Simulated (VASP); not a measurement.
**BaZrO3: single point with PBEsol**

The system is BaZrO3.

```
CELL_PARAMETERS angstrom
4.01337 0.00000 0.00000
0.00000 4.01337 0.00000
0.00000 0.00000 4.27783
ATOMIC_POSITIONS crystal
Ba 0.00000 0.00000 0.00000
O 0.50000 0.50000 0.00000
O 0.00000 0.50000 0.50000
O 0.50000 0.00000 0.50000
Zr 0.50000 0.50000 0.50000
```

```yaml
Program: VASP 6.6.1
Task: single point
Functional: PBEsol
Potentials_or_basis: VASP PAW PBE potentials, release 64 (Ba_sv, O, Zr_sv)
Cutoff: 600 eV
k_mesh: 6 × 6 × 6
Occupations: gaussian, width 0.02 eV
Spin: no spin polarisation
Dipole_correction: no
Further_INCAR_settings: ALGO = Normal; EDIFF = 1e-06; NBANDS = 28
```

```yaml
Pressure: 13.5 GPa
Band_gap_on_the_k_mesh: 3.06 eV (least direct gap 3.19 eV)
```

Stress tensor (GPa, compression positive):
```
19.74  0.00  0.00
 0.00 19.74  0.00
 0.00  0.00  1.05
```

Levels at points of the mesh, in eV from the valence-band top:
```
           k point  band 17  band 18  band 19  band 20  band 21  band 22  band 23  band 24
(0.00, 0.00, 0.00)    -1.01    -0.34    -0.13    -0.13     3.06     3.06     3.36     4.25
(0.50, 0.00, 0.00)    -1.95    -1.91    -0.55    -0.32     3.65     6.30     6.36     6.68
(0.50, 0.50, 0.00)    -0.91    -0.71    -0.71    -0.06     6.20     6.20     6.60     7.19
(0.00, 0.00, 0.50)    -1.50    -1.50    -0.31    -0.31     3.76     5.53     5.53     5.97
(0.50, 0.00, 0.50)    -1.18    -1.17    -0.54    -0.29     5.56     6.28     6.53     6.76
(0.50, 0.50, 0.50)    -2.54    -0.11    -0.11     0.00     5.88     5.88     6.36     7.38
```

Wall time 100 s on 1 thread of Intel Xeon 8481C (shared host), peak memory 0.24 GiB.

Caveat: the stress differs along the axes, from 1 to 20 GPa; the PAW data sets were made with another functional, which shifts forces and pressure a little; spin-orbit coupling is left out, which moves the levels of the heavy elements. A k mesh can miss the band edges.
